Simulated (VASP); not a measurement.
# MnS (Fm-3m) in VASP: further runs

The runs below take MnS through single point, with PBE+U.

Program: VASP 6.6.1. These are calculated values, not measurements. Logs are shortened: lines on timing, memory, paths and dates and some standing lists are left out, and cuts for length are marked.

## (1) The cell of the first run

The structure is cubic, space group Fm-3m (No. 225). Conventional cell: a = 5.209 Å, b = 5.209 Å, c = 5.209 Å, α = 90.00°, β = 90.00°, γ = 90.00°. Within 3.4 Å of Mn (site symmetry m-3m) lie 6 S at 2.60 Å. Within 3.4 Å of S (site symmetry m-3m) lie 6 Mn at 2.60 Å.

## (2) Single point, PBE+U, collinear spin, ferromagnetic start

Contents of INCAR:

```
PREC = Accurate
ENCUT = 520
EDIFF = 1E-6
ISMEAR = 0
SIGMA = 0.1
LREAL = False
LASPH = True
NELM = 150
ALGO = Normal
ISIF = 2
LWAVE = False
LCHARG = False
ISPIN = 2
MAGMOM = 4 0
LORBIT = 11
LMAXMIX = 4
LDAU = True
LDAUTYPE = 2
LDAUL = 2 -1
LDAUU = 2 0
LDAUJ = 0 0
LDAUPRINT = 1
GGA = PE
NBANDS = 20
```

Contents of KPOINTS:

```
Automatic mesh
0
Gamma
  12 12 12
```

Contents of POSCAR:

```
MnS
1.0
    0.0000000000      2.6045000000      2.6045000000
    2.6045000000      0.0000000000      2.6045000000
    2.6045000000      2.6045000000      0.0000000000
Mn S
1 1
Direct
    0.0000000000      0.0000000000      0.0000000000
    0.5000000000      0.5000000000      0.5000000000
```

Potentials or basis: VASP PAW PBE potentials, release 64 (Mn_pv, S).

Launch:

```
$ cat potpaw_PBE.64/Mn_pv/POTCAR potpaw_PBE.64/S/POTCAR > POTCAR
$ mpirun -np 1 vasp_std > vasp.out
```

OUTCAR:

```text
PREC = Accurate
   ENCUT = 520
   EDIFF = 1E-6
   ISMEAR = 0
   LREAL = False
   LASPH = True
   NELM = 150
   ISIF = 2
   ISPIN = 2
   LORBIT = 11
   GGA = PE

 ion  position               nearest neighbor table
   1  0.000  0.000  0.000-   2 2.60   2 2.60   2 2.60   2 2.60   2 2.60   2 2.60
   2  0.500  0.500  0.500-   1 2.60   1 2.60   1 2.60   1 2.60   1 2.60   1 2.60

  LATTYP: Found a face centered cubic cell.
 ALAT       =     5.2090000000

  Lattice vectors:

 A1 = (   0.0000000000,   2.6045000000,   2.6045000000)
 A2 = (   2.6045000000,   0.0000000000,   2.6045000000)
 A3 = (   2.6045000000,   2.6045000000,   0.0000000000)

Analysis of symmetry for initial positions (statically):
=====================================================================
 Subroutine PRICEL returns:
 Original cell was already a primitive cell.

 Routine SETGRP: Setting up the symmetry group for a
 face centered cubic supercell.

 Subroutine GETGRP returns: Found 48 space group operations
 (whereof 48 operations were pure point group operations)
 out of a pool of 48 trial point group operations.

The static configuration has the point symmetry O_h .

Analysis of symmetry for dynamics (positions and initial velocities):
=====================================================================
 Subroutine PRICEL returns:
 Original cell was already a primitive cell.

 Routine SETGRP: Setting up the symmetry group for a
 face centered cubic supercell.

 Subroutine GETGRP returns: Found 48 space group operations
 (whereof 48 operations were pure point group operations)
 out of a pool of 48 trial point group operations.

The dynamic configuration has the point symmetry O_h .

Analysis of structural, dynamic, and magnetic symmetry:
=====================================================================
 Subroutine PRICEL returns:
 Original cell was already a primitive cell.

 Routine SETGRP: Setting up the symmetry group for a
 face centered cubic supercell.
[... 170 lines left out ...]
  o =  0.0208  v =  0.0000  0.0000  0.0000  0.0000  0.0000 -0.0089  0.2053 -0.0000  0.9787 -0.0000      0.0000  0.0000  0.0000  0.0000  0.0000  0.0000  0.0000  0.0000  0.0000  0.0000
  o =  0.0208  v =  0.0000  0.0000  0.0000  0.0000  0.0000  1.0000  0.0023  0.0000  0.0086  0.0000      0.0000  0.0000  0.0000  0.0000  0.0000  0.0000  0.0000  0.0000  0.0000  0.0000
  o =  0.0929  v =  0.0000  0.0000  0.0000  0.0000  0.0000 -0.0000  0.0000  0.9986  0.0000 -0.0521      0.0000  0.0000  0.0000  0.0000  0.0000  0.0000  0.0000  0.0000  0.0000  0.0000
  o =  0.0929  v =  0.0000  0.0000  0.0000  0.0000  0.0000  0.0000 -0.0000 -0.0521 -0.0000 -0.9986      0.0000  0.0000  0.0000  0.0000  0.0000  0.0000  0.0000  0.0000  0.0000  0.0000
  o =  0.9260  v =  0.0000  0.8685  0.0000  0.4958  0.0000  0.0000  0.0000  0.0000  0.0000  0.0000      0.0000  0.0000  0.0000  0.0000  0.0000  0.0000  0.0000  0.0000  0.0000  0.0000
  o =  0.9260  v =  0.0000 -0.4958  0.0000  0.8685 -0.0000  0.0000  0.0000  0.0000  0.0000  0.0000      0.0000  0.0000  0.0000  0.0000  0.0000  0.0000  0.0000  0.0000  0.0000  0.0000
  o =  0.9260  v =  1.0000  0.0000  0.0000  0.0000  0.0000  0.0000  0.0000  0.0000  0.0000  0.0000      0.0000  0.0000  0.0000  0.0000  0.0000  0.0000  0.0000  0.0000  0.0000  0.0000
  o =  0.9460  v =  0.0000 -0.0000 -0.9978  0.0000  0.0664  0.0000  0.0000  0.0000  0.0000  0.0000      0.0000  0.0000  0.0000  0.0000  0.0000  0.0000  0.0000  0.0000  0.0000  0.0000
  o =  0.9460  v =  0.0000  0.0000 -0.0664  0.0000 -0.9978  0.0000  0.0000  0.0000  0.0000  0.0000      0.0000  0.0000  0.0000  0.0000  0.0000  0.0000  0.0000  0.0000  0.0000  0.0000

 number of electron      18.9999989 magnetization       4.9773957

 Free energy of the ion-electron system (eV)
  ---------------------------------------------------
  ext. energy  EPLUGINS =         0.00000000
  ---------------------------------------------------
  free energy    TOTEN  =       -13.43744128 eV

  energy without entropy =      -13.43590923  energy(sigma->0) =      -13.43667526

 E-fermi :   6.6817     XC(G=0): -10.6115

 val. band max:        6.6380319496   @ k =  -0.4167   0.0833   0.0000
 cond. band min:       6.6900740924   @ k =   0.5000   0.0000   0.0000
 fundamental gap:      0.0520421428
 Fermi energy:         6.6816728174

 spin component 1

 k-point     1 :       0.0000    0.0000    0.0000
  band No.  band energies     occupation
      1     -44.2180      1.00000
      2     -44.2180      1.00000
      3     -44.2180      1.00000
      4      -7.8137      1.00000
      5       2.3646      1.00000
      6       2.3646      1.00000
[... 1097 lines left out ...]
     19      21.5747      0.00000
     20      22.6613      0.00000

 [... further k-points ...]

------------------------ aborting loop because EDIFF is reached ----------------------------------------

  FORCE on cell =-STRESS in cart. coord.  units (eV):
  Direction    XX          YY          ZZ          XY          YZ          ZX
  --------------------------------------------------------------------------------------
  -------------------------------------------------------------------------------------
  Total        0.5103741      0.5103741      0.5103741     -0.0000000     -0.0000000      0.0000000
  in kB       23.1417472     23.1417472     23.1417472     -0.0000000     -0.0000000      0.0000000
  external PRESSURE =      23.1417472 kB  Pullay stress =       0.0000000 kB

 VOLUME and BASIS-vectors are now :
 -----------------------------------------------------------------------------
  energy-cutoff  :      520.00
  volume of cell :       35.33
      direct lattice vectors                 reciprocal lattice vectors
     0.000000000  2.604500000  2.604500000    -0.191975427  0.191975427  0.191975427
     2.604500000  0.000000000  2.604500000     0.191975427 -0.191975427  0.191975427
     2.604500000  2.604500000  0.000000000     0.191975427  0.191975427 -0.191975427

 POSITION                                       TOTAL-FORCE (eV/Angst)
 -----------------------------------------------------------------------------------
      0.00000      0.00000      0.00000         0.000000      0.000000     -0.000000
      2.60450      2.60450      2.60450         0.000000     -0.000000      0.000000
 -----------------------------------------------------------------------------------
    total drift:                               -0.000000      0.000000      0.000000

  FREE ENERGIE OF THE ION-ELECTRON SYSTEM (eV)
  ---------------------------------------------------
  free  energy   TOTEN  =       -13.4374412808 eV

  energy  without entropy=      -13.4359092312  energy(sigma->0) =      -13.43667526

 total charge

# of ion       s       p       d       tot
------------------------------------------
    1        0.218   6.169   4.901  11.287
    2        1.323   2.446   0.000   3.768
--------------------------------------------------
tot          1.540   8.614   4.901  15.055

 magnetization (x)

# of ion       s       p       d       tot
------------------------------------------
    1        0.050   0.039   4.413   4.502
    2        0.024   0.092   0.000   0.117
--------------------------------------------------
tot          0.075   0.132   4.413   4.619
```

stdout:

```text
POSCAR found type information on POSCAR MnS
 POSCAR found :  2 types and       2 ions
 scaLAPACK will be used
 LDA part: xc-table for (Slater+PW92), standard interpolation
 POSCAR, INCAR and KPOINTS ok, starting setup
 FFT: planning ... GRIDC
 FFT: planning ... GRID_SOFT
 FFT: planning ... GRID
 WAVECAR not read
 entering main loop
```

Run time: 67 s. Hardware: 1 thread of Intel Xeon Platinum 8488C (Sapphire Rapids), shared host; peak memory 0.22 GiB.

What came out:

| Property | Result |
| --- | --- |
| Free energy | -13.4374 eV |
| Pressure | 2.3 GPa |
| Band gap on the k mesh | zero (filled and empty bands overlap) |
| Net moment | 4.98 μB per cell |
| Site moments | Mn +4.50; S +0.12 μB |
| Valence electrons inside the program's atomic spheres | Mn 11.29; S 3.77 |

Eigenvalues of the final occupation matrices:
| site | spin | trace | eigenvalues |
| --- | --- | --- | --- |
| site 1 d | 1 | 4.67 | 0.93 0.93 0.93 0.95 0.95 |
| site 1 d | 2 | 0.25 | 0.02 0.02 0.02 0.09 0.09 |

Caveat: a cell with one magnetic atom can't hold antiferromagnetic order, which such compounds often take.

## (3) Single point, PBE+U, collinear spin, ferromagnetic start

Contents of INCAR:

```
PREC     = Accurate       # precision mode
ENCUT    = 520            # plane-wave cutoff, eV
EDIFF    = 1E-7           # SCF threshold, eV
ISMEAR   = 0              # smearing method
SIGMA    = 0.1            # smearing width, eV
LREAL    = False          # projectors in reciprocal space
LASPH    = True           # aspherical terms in the spheres
NELM     = 150            # most SCF steps
ALGO     = Normal         # electronic algorithm
ISIF     = 2              # what is computed and relaxed
LWAVE    = False          # write WAVECAR
LCHARG   = False          # write CHGCAR
ISPIN    = 2              # spin polarisation
MAGMOM   = 4 0            # initial moments
LORBIT   = 11             # projections on sites
LMAXMIX  = 4              # l up to which the mixer works
LDAU     = True           # DFT+U
LDAUTYPE = 2            
LDAUL    = 2 -1           # shell
LDAUU    = 4 0            # U, eV
LDAUJ    = 0 0          
LDAUPRINT= 1            
GGA      = PE             # functional
NBANDS   = 20             # bands
```

Contents of KPOINTS:

```
regular mesh
0
Gamma
  12 12 12
```

POSCAR is that of step 2.

Potentials or basis: VASP PAW PBE potentials, release 64 (Mn_pv, S).

Launch:

```
$ cat potpaw_PBE.64/Mn_pv/POTCAR potpaw_PBE.64/S/POTCAR > POTCAR
$ mpirun -np 1 vasp_std > vasp.out
```

It took 69 s on 1 thread of Intel Xeon Platinum 8488C (Sapphire Rapids), shared host; peak memory 0.22 GiB.

It converged, with:

```yaml
Free_energy: -12.9461 eV
Pressure: 4.3 GPa
Band_gap_on_the_k_mesh: 0.56 eV (least direct gap 2.63 eV)
Net_moment: 5.00 μB per cell
Site_moments: Mn +4.59; S +0.09 μB
Valence_electrons_inside_the_program's_atomic_spheres: Mn 11.28; S 3.79
```

Levels at points of the mesh, in eV from the valence-band top:
Spin up:
```csv
k point,band 9,band 10,band 11,band 12,band 13,band 14,band 15,band 16
"(0.00, 0.00, 0.00)",-4.89,-1.43,-1.43,-1.43,2.01,8.54,8.54,8.54
"(0.50, 0.00, 0.00)",-4.50,-3.82,0.00,0.00,3.09,5.63,5.63,8.77
"(0.50, 0.50, 0.00)",-4.38,-3.88,-3.08,-3.08,1.04,5.26,10.51,12.21
```
Spin down:
| k point | band 5 | band 6 | band 7 | band 8 | band 9 | band 10 |
| --- | --- | --- | --- | --- | --- | --- |
| (0.00, 0.00, 0.00) | -1.25 | -1.25 | -1.25 | 2.07 | 2.07 | 2.07 |
| (0.50, 0.00, 0.00) | -5.98 | -2.63 | -2.63 | 3.36 | 3.36 | 3.45 |
| (0.50, 0.50, 0.00) | -5.22 | -2.80 | -2.80 | 0.56 | 2.51 | 2.61 |

Eigenvalues of the final occupation matrices:
```tsv
site	spin	trace	eigenvalues
site 1 d	1	4.71	0.93 0.93 0.93 0.96 0.96
site 1 d	2	0.20	0.01 0.01 0.01 0.08 0.08
```

Caveat: the cell stands under pressure; a cell with one magnetic atom can't hold antiferromagnetic order, which such compounds often take. The state reached can hang on the start; a lower one may exist.

## (4) Single point, PBE+U, collinear spin, ferromagnetic start

Contents of INCAR:

```
SYSTEM = MnS
PREC = Accurate
ENCUT = 520
EDIFF = 1E-7
ISMEAR = 0
SIGMA = 0.1
LREAL = .FALSE.
LASPH = .TRUE.
NELM = 150
ALGO = Normal
ISIF = 2
LWAVE = .FALSE.
LCHARG = .TRUE.
ISPIN = 2
MAGMOM = 4 0
LORBIT = 11
LMAXMIX = 4
LDAU = .TRUE.
LDAUTYPE = 2
LDAUL = 2 -1
LDAUU = 6 0
LDAUJ = 0 0
LDAUPRINT = 1
GGA = PE
LELF = .TRUE.
LVHAR = .TRUE.
NBANDS = 20
```

Contents of KPOINTS:

```
regular mesh
0
G
  12 12 12
  0 0 0
```

POSCAR is that of step 3.

Potentials or basis: VASP PAW PBE potentials, release 64 (Mn_pv, S).

Launch:

```
$ cat potpaw_PBE.64/Mn_pv/POTCAR potpaw_PBE.64/S/POTCAR > POTCAR
$ mpirun -np 1 vasp_std > vasp.out
```

OUTCAR:

```text
SYSTEM = MnS
   PREC = Accurate
   ENCUT = 520
   EDIFF = 1E-7
   ISMEAR = 0
   LREAL = .FALSE.
   LASPH = .TRUE.
   NELM = 150
   ISIF = 2
   ISPIN = 2
   LORBIT = 11
   GGA = PE

 ion  position               nearest neighbor table
   1  0.000  0.000  0.000-   2 2.60   2 2.60   2 2.60   2 2.60   2 2.60   2 2.60
   2  0.500  0.500  0.500-   1 2.60   1 2.60   1 2.60   1 2.60   1 2.60   1 2.60

  LATTYP: Found a face centered cubic cell.
 ALAT       =     5.2090000000

  Lattice vectors:

 A1 = (   0.0000000000,   2.6045000000,   2.6045000000)
 A2 = (   2.6045000000,   0.0000000000,   2.6045000000)
 A3 = (   2.6045000000,   2.6045000000,   0.0000000000)

Analysis of symmetry for initial positions (statically):
=====================================================================
 Subroutine PRICEL returns:
 Original cell was already a primitive cell.

 Routine SETGRP: Setting up the symmetry group for a
 face centered cubic supercell.

 Subroutine GETGRP returns: Found 48 space group operations
 (whereof 48 operations were pure point group operations)
[... 1330 lines left out ...]
     20      22.8115      0.00000

 [... further k-points ...]

------------------------ aborting loop because EDIFF is reached ----------------------------------------

  FORCE on cell =-STRESS in cart. coord.  units (eV):
  Direction    XX          YY          ZZ          XY          YZ          ZX
  --------------------------------------------------------------------------------------
  -------------------------------------------------------------------------------------
  Total        1.2613314      1.2613314      1.2613314     -0.0000000      0.0000000      0.0000000
  in kB       57.1921897     57.1921897     57.1921897     -0.0000000      0.0000000      0.0000000
  external PRESSURE =      57.1921897 kB  Pullay stress =       0.0000000 kB

 VOLUME and BASIS-vectors are now :
 -----------------------------------------------------------------------------
  energy-cutoff  :      520.00
  volume of cell :       35.33
      direct lattice vectors                 reciprocal lattice vectors
     0.000000000  2.604500000  2.604500000    -0.191975427  0.191975427  0.191975427
     2.604500000  0.000000000  2.604500000     0.191975427 -0.191975427  0.191975427
     2.604500000  2.604500000  0.000000000     0.191975427  0.191975427 -0.191975427

 POSITION                                       TOTAL-FORCE (eV/Angst)
 -----------------------------------------------------------------------------------
      0.00000      0.00000      0.00000         0.000000     -0.000000      0.000000
      2.60450      2.60450      2.60450        -0.000000      0.000000     -0.000000
 -----------------------------------------------------------------------------------
    total drift:                               -0.000000      0.000000      0.000000

  FREE ENERGIE OF THE ION-ELECTRON SYSTEM (eV)
  ---------------------------------------------------
  free  energy   TOTEN  =       -12.5238398422 eV

  energy  without entropy=      -12.5238398422  energy(sigma->0) =      -12.52383984

 total charge

# of ion       s       p       d       tot
------------------------------------------
    1        0.219   6.173   4.890  11.282
    2        1.320   2.478   0.000   3.798
--------------------------------------------------
tot          1.539   8.651   4.890  15.081

 magnetization (x)

# of ion       s       p       d       tot
------------------------------------------
    1        0.047   0.037   4.575   4.660
    2        0.018   0.039   0.000   0.056
--------------------------------------------------
tot          0.064   0.076   4.575   4.716
```

OSZICAR:

```text
N       E                     dE             d eps       ncg     rms          rms(c)
DAV:   1     0.160600595924E+03    0.16060E+03   -0.10199E+04  5784   0.981E+02
DAV:   2    -0.273413097572E+01   -0.16333E+03   -0.15329E+03  6008   0.287E+02
DAV:   3    -0.107602864064E+02   -0.80262E+01   -0.79365E+01  6724   0.692E+01
DAV:   4    -0.108560271416E+02   -0.95741E-01   -0.95680E-01  6428   0.764E+00
DAV:   5    -0.108574163866E+02   -0.13892E-02   -0.13892E-02  6580   0.965E-01    0.121E+01
DAV:   6    -0.119495282465E+02   -0.10921E+01   -0.64017E+00  6312   0.279E+01    0.126E+01
DAV:   7    -0.124195353071E+02   -0.47001E+00   -0.68741E-01  6252   0.769E+00    0.729E+00
DAV:   8    -0.125064352175E+02   -0.86900E-01   -0.97553E-02  6052   0.295E+00    0.412E+00
DAV:   9    -0.125231077199E+02   -0.16673E-01   -0.20598E-02  6348   0.154E+00    0.546E-01
DAV:  10    -0.125226731070E+02    0.43461E-03   -0.35605E-03  6484   0.611E-01    0.280E-01
DAV:  11    -0.125237600085E+02   -0.10869E-02   -0.41473E-04  6272   0.253E-01    0.130E-01
DAV:  12    -0.125238216561E+02   -0.61648E-04   -0.13263E-04  6380   0.108E-01    0.824E-02
DAV:  13    -0.125238341436E+02   -0.12488E-04   -0.15250E-05  6352   0.362E-02    0.292E-02
DAV:  14    -0.125238393014E+02   -0.51578E-05   -0.42832E-06  6148   0.252E-02    0.775E-03
DAV:  15    -0.125238398227E+02   -0.52134E-06   -0.58617E-07  6600   0.795E-03    0.305E-03
DAV:  16    -0.125238398422E+02   -0.19490E-07   -0.60726E-08  3684   0.299E-03
   1 F= -.12523840E+02 E0= -.12523840E+02  d E =-.418253E-18  mag=     5.0000
```

stdout:

```text
POSCAR found type information on POSCAR MnS
 POSCAR found :  2 types and       2 ions
 scaLAPACK will be used
 LDA part: xc-table for (Slater+PW92), standard interpolation
 POSCAR, INCAR and KPOINTS ok, starting setup
 FFT: planning ... GRIDC
 FFT: planning ... GRID_SOFT
 FFT: planning ... GRID
 WAVECAR not read
 entering main loop
```

Run time: 66 s. Hardware: 1 thread of Intel Xeon Platinum 8488C (Sapphire Rapids), shared host; peak memory 0.22 GiB.

Results:

```yaml
Free_energy: -12.5238 eV
Pressure: 5.7 GPa
Band_gap_on_the_k_mesh: 1.24 eV (least direct gap 3.27 eV)
Net_moment: 5.00 μB per cell
Site_moments: Mn +4.66; S +0.06 μB
Valence_electrons_inside_the_program's_atomic_spheres: Mn 11.28; S 3.80
```

Eigenvalues of the final occupation matrices:
| site | spin | trace | eigenvalues |
| --- | --- | --- | --- |
| site 1 d | 1 | 4.75 | 0.94 0.94 0.94 0.96 0.96 |
| site 1 d | 2 | 0.16 | 0.01 0.01 0.01 0.06 0.06 |

Caveat: the cell stands under pressure; a cell with one magnetic atom can't hold antiferromagnetic order, which such compounds often take. The state reached can hang on the start; a lower one may exist.

## (5) The runs side by side

| U | gap on the mesh (eV) | pressure (GPa) | moment (μB) |
| --- | --- | --- | --- |
| Mn d U = 2.0 eV | none | 2.3 | 4.98 |
| Mn d U = 4.0 eV | 0.56 | 4.3 | 5.00 |
| Mn d U = 6.0 eV | 1.24 | 5.7 | 5.00 |

Alike in all rows: task single point; level PBE+U; potentials or basis VASP PAW PBE potentials, release 64 (Mn_pv, S); spin collinear, ferromagnetic start; cell as given; k mesh 12 × 12 × 12; cutoff (eV) 520; smearing gaussian 0.1 eV.

Caveats: a cell with one magnetic atom can't hold antiferromagnetic order, which such compounds often take; the cell stands under pressure (at least some runs).

Absolute energies hang on the potentials; compare differences alone.

The gap in the log of VASP goes by the Fermi energy; the results here count the filled bands.